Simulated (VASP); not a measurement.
# CdS in VASP: a series of runs

CdS is run at these levels: PBE, r2SCAN; tasks: single point.

All numbers are computed with VASP 6.6.1; they aren't measurements. Logs are shortened: lines on timing, memory, paths and dates and some standing lists are left out, and cuts for length are marked.

## 1. The cell of the first run

Symmetry: P6_3mc, No. 186, hexagonal system. The conventional cell has a = 3.921 Å, b = 3.921 Å, c = 6.370 Å, α = 90.00°, β = 90.00°, γ = 120.00°. Cd (site symmetry 3m) has 4 S at 2.40 Å within 3.2 Å. Within 3.2 Å of S (site symmetry 3m) lie 4 Cd at 2.40 Å.

## 2. Single point, PBE (strain -5.9%)

The input, INCAR:

```
  PREC = Accurate
  ENCUT = 520
  EDIFF = 1E-7
  ISMEAR = -1
  SIGMA = 0.02
  LREAL = F
  LASPH = T
  NELM = 60
  ALGO = Normal
  ISIF = 2
  LWAVE = F
  LCHARG = T
  GGA = PE
  LELF = T
  LVHAR = T
  NBANDS = 26
```

The input, KPOINTS:

```
regular mesh
0
Gamma
  12 12 4
```

The input, POSCAR:

```
CdS
1.0
    3.9205556423      0.0000000000      0.0000000000
   -1.9602778211      3.3953007832      0.0000000000
    0.0000000000      0.0000000000      6.3695222782
Cd S
2 2
Direct
    0.3333333333      0.6666666667     -0.0008316381
    0.6666666667      0.3333333333      0.4991683619
    0.3333333333      0.6666666667      0.3758316381
    0.6666666667      0.3333333333      0.8758316381
```

Potentials or basis: VASP PAW PBE potentials, release 64 (Cd, S).

Run with:

```bash
> cat potpaw_PBE.64/Cd/POTCAR potpaw_PBE.64/S/POTCAR > POTCAR
> mpirun -np 1 vasp_std > vasp.out
```

OUTCAR:

```text
PREC = Accurate
   ENCUT = 520
   EDIFF = 1E-7
   ISMEAR = -1
   LREAL = F
   LASPH = T
   NELM = 60
   ISIF = 2
   GGA = PE

 ion  position               nearest neighbor table
   1  0.333  0.667  0.999-   4 2.40   4 2.40   4 2.40   3 2.40
   2  0.667  0.333  0.499-   3 2.40   3 2.40   3 2.40   4 2.40
   3  0.333  0.667  0.376-   2 2.40   2 2.40   2 2.40   1 2.40
   4  0.667  0.333  0.876-   1 2.40   1 2.40   1 2.40   2 2.40

  LATTYP: Found a hexagonal cell.
 ALAT       =     3.9205556423
 C/A-ratio  =     1.6246478457

  Lattice vectors:

 A1 = (   3.9205556423,   0.0000000000,   0.0000000000)
 A2 = (  -1.9602778211,   3.3953007832,   0.0000000000)
 A3 = (   0.0000000000,   0.0000000000,   6.3695222782)

Analysis of symmetry for initial positions (statically):
=====================================================================
 Subroutine PRICEL returns:
 Original cell was already a primitive cell.

 Routine SETGRP: Setting up the symmetry group for a
 hexagonal supercell.

 Subroutine GETGRP returns: Found 12 space group operations
 (whereof  6 operations were pure point group operations)
 out of a pool of 24 trial point group operations.

The static configuration has the point symmetry C_3v.
 The point group associated with its full space group is C_6v.

Analysis of symmetry for dynamics (positions and initial velocities):
=====================================================================
 Subroutine PRICEL returns:
 Original cell was already a primitive cell.

 Routine SETGRP: Setting up the symmetry group for a
 hexagonal supercell.

 Subroutine GETGRP returns: Found 12 space group operations
 (whereof  6 operations were pure point group operations)
 out of a pool of 24 trial point group operations.

The dynamic configuration has the point symmetry C_3v.
 The point group associated with its full space group is C_6v.

 Subroutine INISYM returns: Found 12 space group operations
 (whereof  6 operations are pure point group operations),
 and found     1 'primitive' translations

----------------------------------------------------------------------------------------

                                     Primitive cell

  volume of cell :      84.7877

  direct lattice vectors                    reciprocal lattice vectors
     3.920555642  0.000000000  0.000000000     0.255065886  0.147262358  0.000000000
    -1.960277821  3.395300783  0.000000000     0.000000000  0.294524716  0.000000000
     0.000000000  0.000000000  6.369522278     0.000000000  0.000000000  0.156997645

  length of vectors
     3.920555642  3.920555642  6.369522278     0.294524716  0.294524716  0.156997645

  position of ions in fractional coordinates (direct lattice)
     0.333333333  0.666666667  0.999168362
     0.666666667  0.333333333  0.499168362
     0.333333333  0.666666667  0.375831638
     0.666666667  0.333333333  0.875831638

  ion indices of the primitive-cell ions
   primitive index   ion index
                 1           1
                 2           2
                 3           3
                 4           4

----------------------------------------------------------------------------------------

 KPOINTS: regular mesh

Automatic generation of k-mesh.
 Grid dimensions read from file:
 generate k-points for:   12   12    4

 Generating k-lattice:

  Cartesian coordinates                     Fractional coordinates (reciprocal lattice)
     0.021255491  0.012271863  0.000000000     0.083333333  0.000000000  0.000000000
     0.000000000  0.024543726  0.000000000     0.000000000  0.083333333  0.000000000
     0.000000000  0.000000000  0.039249411     0.000000000  0.000000000  0.250000000

  Length of vectors
     0.024543726  0.024543726  0.039249411

  Shift w.r.t. Gamma in fractional coordinates (k-lattice)
     0.000000000  0.000000000  0.000000000

 Subroutine IBZKPT returns following result:
 ===========================================

 Found     57 irreducible k-points:

 Following reciprocal coordinates:
            Coordinates               Weight
  0.000000  0.000000  0.000000      1.000000
  0.083333  0.000000  0.000000      6.000000
  0.166667 -0.000000  0.000000      6.000000
  0.250000  0.000000  0.000000      6.000000
  0.333333  0.000000  0.000000      6.000000
  0.416667  0.000000  0.000000      6.000000
[... 16 lines left out ...]
  0.250000  0.000000  0.250000     12.000000
  0.333333  0.000000  0.250000     12.000000
 [... further k-points ...]
   k-points           NKPTS =     57   k-points in BZ     NKDIM =     57   number of bands    NBANDS=     26
   number of dos      NEDOS =    301   number of ions     NIONS =      4
   total plane-waves  NPLWV =  43200
   dimension x,y,z NGX =    30 NGY =   30 NGZ =   48
   dimension x,y,z NGXF=    60 NGYF=   60 NGZF=   96
   ions per type =               2   2
   NGX,Y,Z   is equivalent  to a cutoff of  12.72, 12.72, 12.53 a.u.
   NGXF,Y,Z  is equivalent  to a cutoff of  25.44, 25.44, 25.06 a.u.
 SYSTEM =  unknown system
   PREC   = accura    normal or accurate (medium, high low for compatibility)
   ISTART =      0    job   : 0-new  1-cont  2-samecut
   ICHARG =      2    charge: 1-file 2-atom 10-const
   ISPIN  =      1    spin polarized calculation?
   LNONCOLLINEAR =      F non collinear calculations
   LSORBIT =      F    spin-orbit coupling
   LASPH  =      T    aspherical Exc in radial PAW
   ENCUT  =  520.0 eV  38.22 Ry    6.18 a.u.   7.29  7.29 11.84*2*pi/ulx,y,z
   NELM   =     60;   NELMIN=  2; NELMDL= -5     # of ELM steps
   EDIFF  = 0.1E-06   stopping-criterion for ELM
   LREAL  =      F    real-space projection
   EDIFFG = 0.1E-05   stopping-criterion for IOM
   NSW    =      0    number of steps for IOM
   IBRION =     -1    ionic relax: 0-MD 1-quasi-New 2-CG
   NFREE  =      0    steps in history (QN), initial steepest desc. (CG)
   ISIF   =      2    stress and relaxation
   ISYM   =      2    0-nonsym 1-usesym 2-fastsym
   POTIM  = 0.5000    time-step for ionic-motion
   TEBEG  =    0.0;   TEEND  =   0.0 temperature during run
   PSTRESS=    0.0 pullay stress
   NELECT =      36.0000    total number of electrons
   NUPDOWN=      -1.0000    fix difference up-down
   EMIN   =  10.00;   EMAX   =-10.00  energy-range for DOS
   EFERMI =   0.00;   METHOD = LEGACY
   ISMEAR =    -1;   SIGMA  =   0.02  broadening in eV -4-tet -1-fermi 0-gaus
   EFERMI_NEDOS =   21; number of points for ismear=-14 and -15
   IALGO  =     38    algorithm
   IMIX   =      4    mixing-type and parameters
     AMIX     =   0.40;   BMIX     =  1.00
     AMIX_MAG =   1.60;   BMIX_MAG =  1.00
  volume/ion in A,a.u.               =      21.20       143.04
  Fermi-wavevector in a.u.,A,eV,Ry     =   1.230452  2.325218 20.599393  1.514013
  Thomas-Fermi vector in A             =   2.365300
   LORBIT       =      0    0 simple, 1 ext, 2 COOP (PROOUT), +10 PAW based schemes
   GGA     = PE    functional components
   LHFCALC =     F    Hartree Fock is set to
   AEXX    =    0.0000 exact exchange contribution
   IVDW    =     0    specifies the selected vdW correction
   LEPSILON=     F    determine dielectric tensor
   LRPA    =     F    only Hartree local field effects (RPA)
 non-spin polarized calculation
  energy-cutoff  :      520.00
  volume of cell :       84.79
 maximum number of plane-waves:      2316
 NGX is ok and might be reduce to    30

 number of electron      35.9999994 magnetization

 Free energy of the ion-electron system (eV)
  ---------------------------------------------------
  ext. energy  EPLUGINS =         0.00000000
  ---------------------------------------------------
  free energy    TOTEN  =       -11.36573429 eV

  energy without entropy =      -11.36573429  energy(sigma->0) =      -11.36573429

 E-fermi :   3.2594     XC(G=0):  -9.9043

 val. band max:        2.8182447949   @ k =   0.0000   0.0000   0.0000
 cond. band min:       4.4001868439   @ k =   0.0000   0.0000   0.0000
 fundamental gap:      1.5819420490
 Fermi energy:         3.2594045336

 k-point     1 :       0.0000    0.0000    0.0000
  band No.  band energies     occupation
      1     -10.6697      2.00000
      2     -10.0701      2.00000
      3      -5.6244      2.00000
      4      -5.6141      2.00000
      5      -5.6141      2.00000
      6      -5.4899      2.00000
[... 18 lines left out ...]
     25      10.4577      0.00000
     26      11.0771      0.00000

 k-point     2 :       0.0833    0.0000    0.0000
  band No.  band energies     occupation
      1     -10.6350      2.00000
      2     -10.0548      2.00000
      3      -5.6172      2.00000
      4      -5.5986      2.00000
      5      -5.5912      2.00000
      6      -5.4750      2.00000
[... 18 lines left out ...]
     25      10.6445      0.00000
     26      10.9324      0.00000

 k-point     3 :       0.1667   -0.0000    0.0000
  band No.  band energies     occupation
      1     -10.5384      2.00000
      2     -10.0143      2.00000
      3      -5.5838      2.00000
      4      -5.5585      2.00000
      5      -5.5350      2.00000
      6      -5.4253      2.00000
[... 18 lines left out ...]
     25      10.6376      0.00000
     26      11.1577      0.00000

 k-point     4 :       0.2500    0.0000    0.0000
  band No.  band energies     occupation
      1     -10.4008      2.00000
      2      -9.9636      2.00000
      3      -5.5403      2.00000
      4      -5.5110      2.00000
      5      -5.4409      2.00000
      6      -5.3281      2.00000
[... 18 lines left out ...]
     25      11.0507      0.00000
     26      11.5275      0.00000
[... 496 lines left out ...]
      1     -10.4575      2.00000
      2     -10.0848      2.00000
      3      -5.5585      2.00000
      4      -5.5407      2.00000
      5      -5.5176      2.00000
      6      -5.4436      2.00000
[... 18 lines left out ...]
     25      10.7864      0.00000
     26      10.7911      0.00000

 k-point    23 :       0.2500    0.0000    0.2500
  band No.  band energies     occupation
      1     -10.3308      2.00000
      2     -10.0199      2.00000
      3      -5.5252      2.00000
      4      -5.4860      2.00000
      5      -5.4457      2.00000
      6      -5.3534      2.00000
[... 18 lines left out ...]
     25      10.9125      0.00000
     26      11.4908      0.00000

 k-point    24 :       0.3333    0.0000    0.2500
  band No.  band energies     occupation
      1     -10.1977      2.00000
      2      -9.9612      2.00000
      3      -5.5072      2.00000
      4      -5.4403      2.00000
      5      -5.3738      2.00000
      6      -5.2728      2.00000
[... 18 lines left out ...]
     25      11.0728      0.00000
     26      12.2555      0.00000

 [... further k-points ...]

------------------------ aborting loop because EDIFF is reached ----------------------------------------

  FORCE on cell =-STRESS in cart. coord.  units (eV):
  Direction    XX          YY          ZZ          XY          YZ          ZX
  --------------------------------------------------------------------------------------
  -------------------------------------------------------------------------------------
  Total        9.5870064      9.5870064      9.7263288      0.0000000      0.0000000      0.0000000
  in kB      181.1593951    181.1593951    183.7920806      0.0000000      0.0000000      0.0000000
  external PRESSURE =     182.0369570 kB  Pullay stress =       0.0000000 kB

 VOLUME and BASIS-vectors are now :
 -----------------------------------------------------------------------------
  energy-cutoff  :      520.00
  volume of cell :       84.79
      direct lattice vectors                 reciprocal lattice vectors
     3.920555642  0.000000000  0.000000000     0.255065886  0.147262358  0.000000000
    -1.960277821  3.395300783  0.000000000     0.000000000  0.294524716  0.000000000
     0.000000000  0.000000000  6.369522278     0.000000000  0.000000000  0.156997645

 POSITION                                       TOTAL-FORCE (eV/Angst)
 -----------------------------------------------------------------------------------
     -0.00000      2.26353      6.36423        -0.000000      0.000000      0.001848
      1.96028      1.13177      3.17946        -0.000000      0.000000      0.001848
     -0.00000      2.26353      2.39387        -0.000000      0.000000     -0.001848
      1.96028      1.13177      5.57863         0.000000     -0.000000     -0.001848
 -----------------------------------------------------------------------------------
    total drift:                               -0.000000      0.000000      0.000825

  FREE ENERGIE OF THE ION-ELECTRON SYSTEM (eV)
  ---------------------------------------------------
  free  energy   TOTEN  =       -11.3657342937 eV

  energy  without entropy=      -11.3657342937  energy(sigma->0) =      -11.36573429
```

Run time: 3.6 min. Hardware: 1 thread of Oxide Virtual Turin-like, shared host; peak memory 0.23 GiB.

Results:

```
Free energy            : -11.3657 eV
Pressure               : 18.2 GPa
Band gap on the k mesh : 1.58 eV
```

Caveat: the cell differs from its parent crystal (strain -5.9%); the cell stands under pressure. A k mesh can miss the band edges.

## 3. Single point, r2SCAN (strain -5.9%)

POSCAR is that of step 2.

The input, INCAR.step1:

```
ALGO = Normal
EDIFF = 1E-4
ENCUT = 520
GGA = PE
ISMEAR = 0
LASPH = T
LCHARG = F
LREAL = F
LWAVE = T
NBANDS = 26
NELM = 80
PREC = Accurate
SIGMA = 0.01
```

The input, INCAR.step2:

```
ALGO = Normal
EDIFF = 1E-6
ENCUT = 520
ISIF = 2
ISMEAR = 0
ISTART = 1
LASPH = T
LCHARG = F
LMIXTAU = T
LREAL = F
LWAVE = F
METAGGA = R2SCAN
NBANDS = 26
NELM = 80
PREC = Accurate
SIGMA = 0.01
```

The input, KPOINTS:

```
k-points
0
Gamma
  12 12 4
```

Potentials or basis: VASP PAW PBE potentials, release 64 (Cd, S).

Run with:

```bash
> cat potpaw_PBE.64/Cd/POTCAR potpaw_PBE.64/S/POTCAR > POTCAR
> cp INCAR.step1 INCAR
> mpirun -np 1 vasp_std > vasp.out
> cp INCAR.step2 INCAR
> mpirun -np 1 vasp_std > vasp.out
```

Wall time 12 min (1 thread of Oxide Virtual Turin-like, shared host); peak memory 0.24 GiB.

It converged, with:

```yaml
Free_energy: -58.6039 eV
Pressure: 17.0 GPa
Band_gap_on_the_k_mesh: 2.06 eV
```

Stress tensor (GPa, compression positive):
```
16.94  0.00  0.00
 0.00 16.94  0.00
 0.00  0.00 17.18
```

Levels at points of the mesh, in eV from the valence-band top:
| k point | band 14 | band 15 | band 16 | band 17 | band 18 | band 19 | band 20 | band 21 | band 22 | band 23 |
| --- | --- | --- | --- | --- | --- | --- | --- | --- | --- | --- |
| (0.00, 0.00, 0.00) | -1.04 | -1.04 | -0.08 | 0.00 | 0.00 | 2.06 | 3.42 | 6.88 | 6.88 | 7.22 |
| (0.50, 0.00, 0.00) | -4.31 | -3.51 | -2.58 | -1.78 | -1.04 | 4.15 | 4.49 | 5.30 | 7.43 | 7.52 |
| (0.00, 0.00, 0.50) | -2.88 | -0.54 | -0.54 | -0.54 | -0.54 | 3.63 | 3.63 | 6.82 | 6.82 | 7.24 |
| (0.50, 0.00, 0.50) | -5.13 | -1.85 | -1.85 | -1.78 | -1.78 | 3.87 | 3.87 | 5.82 | 5.82 | 8.95 |

Caveat: the cell differs from its parent crystal (strain -5.9%); the cell stands under pressure; the PAW data sets were made with another functional, which shifts forces and pressure a little.

## 4. Single point, PBE (uniaxial x strain +1.9%)

The input, INCAR:

```
SYSTEM = CdS
  ALGO = Normal
  EDIFF = 1E-7
  ENCUT = 520
  GGA = PE
  ISIF = 2
  ISMEAR = -1
  LASPH = .TRUE.
  LCHARG = .FALSE.
  LREAL = .FALSE.
  LWAVE = .FALSE.
  NBANDS = 26
  NELM = 80
  PREC = Accurate
  SIGMA = 0.02
```

The input, KPOINTS:

```
k-points
0
G
  12 12 4
  0 0 0
```

The input, POSCAR:

```
CdS
1.0
    4.2416464008      0.0000000000      0.0000000000
   -2.1208232004      3.6066505026      0.0000000000
    0.0000000000      0.0000000000      6.7660104931
Cd S
2 2
Direct
    0.3331974106      0.6663948212     -0.0020257160
    0.6668025894      0.3336051788      0.4979742840
    0.3306982450      0.6613964900      0.3770257160
    0.6693017550      0.3386035100      0.8770257160
```

Run with:

```bash
> cat potpaw_PBE.64/Cd/POTCAR potpaw_PBE.64/S/POTCAR > POTCAR
> mpirun -np 1 vasp_std > vasp.out
```

Wall time 11 min (1 thread of Oxide Virtual Turin-like, shared host); peak memory 0.38 GiB.

The run converged. Its results:

| Quantity | Value |
| --- | --- |
| Free energy | -12.2947 eV |
| Pressure | 0.6 GPa |
| Band gap on the k mesh | 1.12 eV |

Forces in eV/Å, atoms in the order of the input:
```
Cd   0.000  0.002  0.001
Cd   0.000 -0.002  0.001
S    0.000 -0.001 -0.001
S    0.000  0.001 -0.001
```

Stress tensor (GPa, compression positive):
```
0.16 0.00 0.00
0.00 0.75 0.00
0.00 0.00 0.96
```

Levels at points of the mesh, in eV from the valence-band top:
| k point | band 15 | band 16 | band 17 | band 18 | band 19 | band 20 | band 21 | band 22 |
| --- | --- | --- | --- | --- | --- | --- | --- | --- |
| (0.00, 0.00, 0.00) | -0.70 | -0.06 | -0.03 | 0.00 | 1.12 | 2.65 | 6.35 | 6.50 |
| (0.50, 0.00, 0.00) | -2.48 | -1.75 | -1.21 | -0.70 | 3.68 | 3.87 | 5.18 | 6.27 |
| (0.00, 0.50, 0.00) | -2.47 | -1.86 | -1.17 | -0.79 | 3.54 | 3.69 | 5.09 | 6.40 |
| (0.00, 0.00, 0.50) | -0.44 | -0.44 | -0.36 | -0.36 | 2.73 | 2.73 | 6.15 | 6.15 |
| (0.50, 0.00, 0.50) | -1.26 | -1.26 | -1.22 | -1.22 | 3.48 | 3.48 | 5.35 | 5.35 |
| (0.00, 0.50, 0.50) | -1.35 | -1.35 | -1.22 | -1.22 | 3.43 | 3.43 | 5.30 | 5.30 |

Caveat: the cell differs from its parent crystal (uniaxial x strain +1.9%).

## 5. Overview

| level | cell | smearing | gap on the mesh (eV) | pressure (GPa) |
| --- | --- | --- | --- | --- |
| PBE | a = 3.921, b = 3.921, c = 6.370 Å, angles 90.0, 90.0, 120.0°, 4 atoms, strain -5.9% | fermi-dirac 0.02 eV | 1.58 | 18.2 |
| r2SCAN | a = 3.921, b = 3.921, c = 6.370 Å, angles 90.0, 90.0, 120.0°, 4 atoms, strain -5.9% | gaussian 0.01 eV | 2.06 | 17.0 |
| PBE | a = 4.242, b = 4.184, c = 6.766 Å, angles 90.0, 90.0, 120.5°, 4 atoms, uniaxial x strain +1.9% | fermi-dirac 0.02 eV | 1.12 | 0.6 |

Alike in all rows: task single point; potentials or basis VASP PAW PBE potentials, release 64 (Cd, S); no spin polarisation; k mesh 12 × 12 × 4; cutoff (eV) 520.

Caveats: the cell stands under pressure (at least some runs); the PAW data sets were made with another functional, which shifts forces and pressure a little (at least some runs).

Total energies depend on the potentials used, so only differences within one code and one set of settings carry meaning.
